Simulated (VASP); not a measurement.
# Mg3CdS4 (P4/mmm) in VASP: further runs, part 2 of 2

VASP 6.6.1.

## Step 5: Single point, PBE (19.84 Å³/atom)

This run uses another cell than the first one, of 19.84 Å³/atom.

The input, INCAR:

```
SYSTEM = Mg3CdS4
ALGO     = Normal         ! electronic algorithm
EDIFF    = 1E-6           ! SCF threshold, eV
ENCUT    = 520            ! plane-wave cutoff, eV
GGA      = PE             ! functional
ISIF     = 2              ! what is computed and relaxed
ISMEAR   = 0              ! smearing method
LASPH    = .True.         ! aspherical terms in the spheres
LCHARG   = .False.        ! write CHGCAR
LREAL    = .False.        ! projectors in reciprocal space
LWAVE    = .False.        ! write WAVECAR
NBANDS   = 31             ! bands
NELM     = 60             ! most SCF steps
PREC     = Accurate       ! precision mode
SIGMA    = 0.02           ! smearing width, eV
```

The input, KPOINTS:

```
k-points
0
Gamma
  8 8 4
  0 0 0
```

The input, POSCAR:

```
Mg3CdS4
1.0
    3.8248887587      0.0000000000      0.0000000000
    0.0000000000      3.8248887587      0.0000000000
    0.0000000000      0.0000000000     10.8464919993
Mg Cd S
3 1 4
Direct
    0.0000000000      0.0000000000      0.7449438385
    0.0000000000      0.0000000000      0.2550561615
    0.5000000000      0.5000000000      0.5000000000
    0.5000000000      0.5000000000      0.0000000000
    0.0000000000      0.0000000000      0.0000000000
    0.5000000000      0.5000000000      0.2569687578
    0.0000000000      0.0000000000      0.5000000000
    0.5000000000      0.5000000000      0.7430312422
```

Potentials or basis: VASP PAW PBE potentials, release 64 (Mg, Cd, S).

Launch:

```
> cat potpaw_PBE.64/Mg/POTCAR potpaw_PBE.64/Cd/POTCAR potpaw_PBE.64/S/POTCAR > POTCAR
> mpirun -np 1 vasp_std > vasp.out
```

OUTCAR:

```text
SYSTEM = Mg3CdS4
   EDIFF = 1E-6
   ENCUT = 520
   GGA = PE
   ISIF = 2
   ISMEAR = 0
   LASPH = .True.
   LREAL = .False.
   NELM = 60
   PREC = Accurate

 ion  position               nearest neighbor table
   1  0.000  0.000  0.745-   7 2.66   8 2.70   8 2.70   8 2.70   8 2.70   5 2.77
   2  0.000  0.000  0.255-   7 2.66   6 2.70   6 2.70   6 2.70   6 2.70   5 2.77
   3  0.500  0.500  0.500-   6 2.64   8 2.64   7 2.70   7 2.70   7 2.70   7 2.70
   4  0.500  0.500  0.000-   5 2.70   5 2.70   5 2.70   5 2.70   8 2.79   6 2.79
   5  0.000  0.000  0.000-   4 2.70   4 2.70   4 2.70   4 2.70   1 2.77   2 2.77
   6  0.500  0.500  0.257-   3 2.64   2 2.70   2 2.70   2 2.70   2 2.70   4 2.79
   7  0.000  0.000  0.500-   1 2.66   2 2.66   3 2.70   3 2.70   3 2.70   3 2.70
   8  0.500  0.500  0.743-   3 2.64   1 2.70   1 2.70   1 2.70   1 2.70   4 2.79

  LATTYP: Found a simple tetragonal cell.
 ALAT       =     3.8248887587
 C/A-ratio  =     2.8357666546

  Lattice vectors:

 A1 = (   3.8248887587,   0.0000000000,   0.0000000000)
 A2 = (   0.0000000000,   3.8248887587,   0.0000000000)
 A3 = (   0.0000000000,   0.0000000000,  10.8464919993)

Analysis of symmetry for initial positions (statically):
=====================================================================
 Subroutine PRICEL returns:
 Original cell was already a primitive cell.

 Routine SETGRP: Setting up the symmetry group for a
 simple tetragonal supercell.

 Subroutine GETGRP returns: Found 16 space group operations
 (whereof 16 operations were pure point group operations)
 out of a pool of 16 trial point group operations.

The static configuration has the point symmetry D_4h.

Analysis of symmetry for dynamics (positions and initial velocities):
=====================================================================
 Subroutine PRICEL returns:
 Original cell was already a primitive cell.

 Routine SETGRP: Setting up the symmetry group for a
 simple tetragonal supercell.

 Subroutine GETGRP returns: Found 16 space group operations
 (whereof 16 operations were pure point group operations)
 out of a pool of 16 trial point group operations.

The dynamic configuration has the point symmetry D_4h.

 Subroutine INISYM returns: Found 16 space group operations
 (whereof 16 operations are pure point group operations),
 and found     1 'primitive' translations

----------------------------------------------------------------------------------------

                                     Primitive cell

  volume of cell :     158.6817

  direct lattice vectors                    reciprocal lattice vectors
     3.824888759  0.000000000  0.000000000     0.261445512  0.000000000  0.000000000
     0.000000000  3.824888759  0.000000000     0.000000000  0.261445512  0.000000000
     0.000000000  0.000000000 10.846491999     0.000000000  0.000000000  0.092195707

  length of vectors
     3.824888759  3.824888759 10.846491999     0.261445512  0.261445512  0.092195707

  position of ions in fractional coordinates (direct lattice)
     0.000000000  0.000000000  0.744943838
     0.000000000  0.000000000  0.255056162
     0.500000000  0.500000000  0.500000000
     0.500000000  0.500000000  0.000000000
     0.000000000  0.000000000  0.000000000
     0.500000000  0.500000000  0.256968758
     0.000000000  0.000000000  0.500000000
     0.500000000  0.500000000  0.743031242

  ion indices of the primitive-cell ions
   primitive index   ion index
                 1           1
                 2           2
[... 60 lines left out ...]
   k-points           NKPTS =     45   k-points in BZ     NKDIM =     45   number of bands    NBANDS=     31
   number of dos      NEDOS =    301   number of ions     NIONS =      8
   total plane-waves  NPLWV =  65856
   dimension x,y,z NGX =    28 NGY =   28 NGZ =   84
   dimension x,y,z NGXF=    56 NGYF=   56 NGZF=  168
   ions per type =               3   1   4
   NGX,Y,Z   is equivalent  to a cutoff of  12.17, 12.17, 12.87 a.u.
   NGXF,Y,Z  is equivalent  to a cutoff of  24.34, 24.34, 25.75 a.u.
 SYSTEM =  Mg3CdS4
   PREC   = accura    normal or accurate (medium, high low for compatibility)
   ISTART =      0    job   : 0-new  1-cont  2-samecut
   ICHARG =      2    charge: 1-file 2-atom 10-const
   ISPIN  =      1    spin polarized calculation?
   LNONCOLLINEAR =      F non collinear calculations
   LSORBIT =      F    spin-orbit coupling
   LASPH  =      T    aspherical Exc in radial PAW
   ENCUT  =  520.0 eV  38.22 Ry    6.18 a.u.   7.11  7.11 20.17*2*pi/ulx,y,z
   NELM   =     60;   NELMIN=  2; NELMDL= -5     # of ELM steps
   EDIFF  = 0.1E-05   stopping-criterion for ELM
   LREAL  =      F    real-space projection
   EDIFFG = 0.1E-04   stopping-criterion for IOM
   NSW    =      0    number of steps for IOM
   IBRION =     -1    ionic relax: 0-MD 1-quasi-New 2-CG
   NFREE  =      0    steps in history (QN), initial steepest desc. (CG)
   ISIF   =      2    stress and relaxation
   ISYM   =      2    0-nonsym 1-usesym 2-fastsym
   POTIM  = 0.5000    time-step for ionic-motion
   TEBEG  =    0.0;   TEEND  =   0.0 temperature during run
   PSTRESS=    0.0 pullay stress
   NELECT =      42.0000    total number of electrons
   NUPDOWN=      -1.0000    fix difference up-down
   EMIN   =  10.00;   EMAX   =-10.00  energy-range for DOS
   EFERMI =   0.00;   METHOD = LEGACY
   ISMEAR =     0;   SIGMA  =   0.02  broadening in eV -4-tet -1-fermi 0-gaus
   EFERMI_NEDOS =   21; number of points for ismear=-14 and -15
   IALGO  =     38    algorithm
   IMIX   =      4    mixing-type and parameters
     AMIX     =   0.40;   BMIX     =  1.00
     AMIX_MAG =   1.60;   BMIX_MAG =  1.00
  volume/ion in A,a.u.               =      19.84       133.85
  Fermi-wavevector in a.u.,A,eV,Ry     =   1.051112  1.986313 15.032210  1.104836
  Thomas-Fermi vector in A             =   2.186142
   LORBIT       =      0    0 simple, 1 ext, 2 COOP (PROOUT), +10 PAW based schemes
   GGA     = PE    functional components
   LHFCALC =     F    Hartree Fock is set to
   AEXX    =    0.0000 exact exchange contribution
   IVDW    =     0    specifies the selected vdW correction
   LEPSILON=     F    determine dielectric tensor
   LRPA    =     F    only Hartree local field effects (RPA)
 non-spin polarized calculation
 Gauss-broadening in eV      SIGMA  =   0.02
  energy-cutoff  :      520.00
  volume of cell :      158.68
 maximum number of plane-waves:      4316
   NGX = 15   NGY = 15   NGZ = 41

 number of electron      41.9999979 magnetization

 Free energy of the ion-electron system (eV)
  ---------------------------------------------------
  ext. energy  EPLUGINS =         0.00000000
  ---------------------------------------------------
  free energy    TOTEN  =       -31.11477320 eV

  energy without entropy =      -31.11477320  energy(sigma->0) =      -31.11477320

 E-fermi :   3.2536     XC(G=0):  -9.5445

 val. band max:        3.1298197614   @ k =   0.5000   0.0000   0.0000
 cond. band min:       4.1280285696   @ k =   0.5000   0.5000   0.0000
 fundamental gap:      0.9982088082
 Fermi energy:         3.2535608694

 k-point     1 :       0.0000    0.0000    0.0000
  band No.  band energies     occupation
      1      -9.4672      2.00000
      2      -8.9773      2.00000
      3      -8.7716      2.00000
      4      -8.1562      2.00000
      5      -4.6067      2.00000
      6      -4.4598      2.00000
[... 805 lines left out ...]
     30       9.8463      0.00000
     31       9.9350      0.00000

 [... further k-points ...]

------------------------ aborting loop because EDIFF is reached ----------------------------------------

  FORCE on cell =-STRESS in cart. coord.  units (eV):
  Direction    XX          YY          ZZ          XY          YZ          ZX
  --------------------------------------------------------------------------------------
  -------------------------------------------------------------------------------------
  Total       -3.8289665     -3.8289665     -3.8322469      0.0000000      0.0000000     -0.0000000
  in kB      -38.6603009    -38.6603009    -38.6934225      0.0000000      0.0000000     -0.0000000
  external PRESSURE =     -38.6713414 kB  Pullay stress =       0.0000000 kB

 VOLUME and BASIS-vectors are now :
 -----------------------------------------------------------------------------
  energy-cutoff  :      520.00
  volume of cell :      158.68
      direct lattice vectors                 reciprocal lattice vectors
     3.824888759  0.000000000  0.000000000     0.261445512  0.000000000  0.000000000
     0.000000000  3.824888759  0.000000000     0.000000000  0.261445512  0.000000000
     0.000000000  0.000000000 10.846491999     0.000000000  0.000000000  0.092195707

 POSITION                                       TOTAL-FORCE (eV/Angst)
 -----------------------------------------------------------------------------------
      0.00000      0.00000      8.08003        -0.000000     -0.000000     -0.012076
      0.00000      0.00000      2.76646         0.000000     -0.000000      0.012076
      1.91244      1.91244      5.42325         0.000000     -0.000000      0.000000
      1.91244      1.91244      0.00000         0.000000     -0.000000      0.000000
      0.00000      0.00000      0.00000         0.000000     -0.000000      0.000000
      1.91244      1.91244      2.78721         0.000000      0.000000      0.026209
      0.00000      0.00000      5.42325         0.000000     -0.000000      0.000000
      1.91244      1.91244      8.05928         0.000000     -0.000000     -0.026209
 -----------------------------------------------------------------------------------
    total drift:                                0.000000      0.000000     -0.000000

  FREE ENERGIE OF THE ION-ELECTRON SYSTEM (eV)
  ---------------------------------------------------
  free  energy   TOTEN  =       -31.1147732032 eV

  energy  without entropy=      -31.1147732032  energy(sigma->0) =      -31.11477320
```

Wall time 87 s (1 thread of AMD EPYC 9R45 (Zen 5), shared host); peak memory 0.34 GiB.

What came out:

* Free energy: -31.1148 eV
* Pressure: -3.9 GPa
* Largest force: 0.026 eV/Å
* Band gap on the k mesh: 1.00 eV (least direct gap 1.67 eV)

Forces in eV/Å, atoms in the order of the input:
```
Mg   0.000  0.000 -0.012
Mg   0.000  0.000  0.012
Mg   0.000  0.000  0.000
Cd   0.000  0.000  0.000
S    0.000  0.000  0.000
S    0.000  0.000  0.026
S    0.000  0.000  0.000
S    0.000  0.000 -0.026
```

Levels at points of the mesh, in eV from the valence-band top:
| k point | band 17 | band 18 | band 19 | band 20 | band 21 | band 22 | band 23 | band 24 | band 25 | band 26 |
| --- | --- | --- | --- | --- | --- | --- | --- | --- | --- | --- |
| (0.00, 0.00, 0.00) | -1.19 | -1.19 | -0.47 | -0.45 | -0.45 | 1.22 | 2.30 | 3.93 | 4.04 | 4.50 |
| (0.50, 0.00, 0.00) | -0.89 | -0.85 | -0.85 | -0.44 | 0.00 | 3.82 | 3.88 | 4.93 | 4.94 | 5.91 |
| (0.50, 0.50, 0.00) | -2.50 | -1.92 | -1.90 | -1.90 | -1.89 | 1.00 | 2.08 | 4.23 | 4.32 | 4.69 |
| (0.00, 0.00, 0.50) | -1.43 | -0.87 | -0.87 | -0.57 | -0.57 | 1.62 | 2.73 | 3.34 | 3.67 | 4.56 |
| (0.50, 0.00, 0.50) | -1.12 | -0.92 | -0.88 | -0.85 | 0.00 | 4.36 | 4.58 | 4.69 | 4.77 | 5.34 |
| (0.50, 0.50, 0.50) | -2.29 | -2.24 | -2.21 | -2.16 | -2.16 | 1.59 | 3.00 | 3.03 | 3.24 | 5.25 |

Caveat: the cell stands under tension.

## Step 6: Overview

```csv
cell,gap on the mesh (eV),pressure (GPa),largest force (eV/Å)
"a = 3.752, b = 3.752, c = 10.632 Å, 8 atoms, atomic positions A",1.04,-0.1,0.03
"a = 3.789, b = 3.789, c = 10.739 Å, 8 atoms, atomic positions B",1.02,-2.1,0.03
"a = 3.825, b = 3.825, c = 10.846 Å, 8 atoms, atomic positions C",1.00,-3.9,0.03
```

Alike in all rows: task single point; level PBE; potentials or basis VASP PAW PBE potentials, release 64 (Mg, Cd, S); no spin polarisation; k mesh 8 × 8 × 4; cutoff (eV) 520; smearing gaussian 0.02 eV.

Caveats: the cell stands under tension (at least some runs).

Total energies depend on the potentials used, so only differences within one code and one set of settings carry meaning.
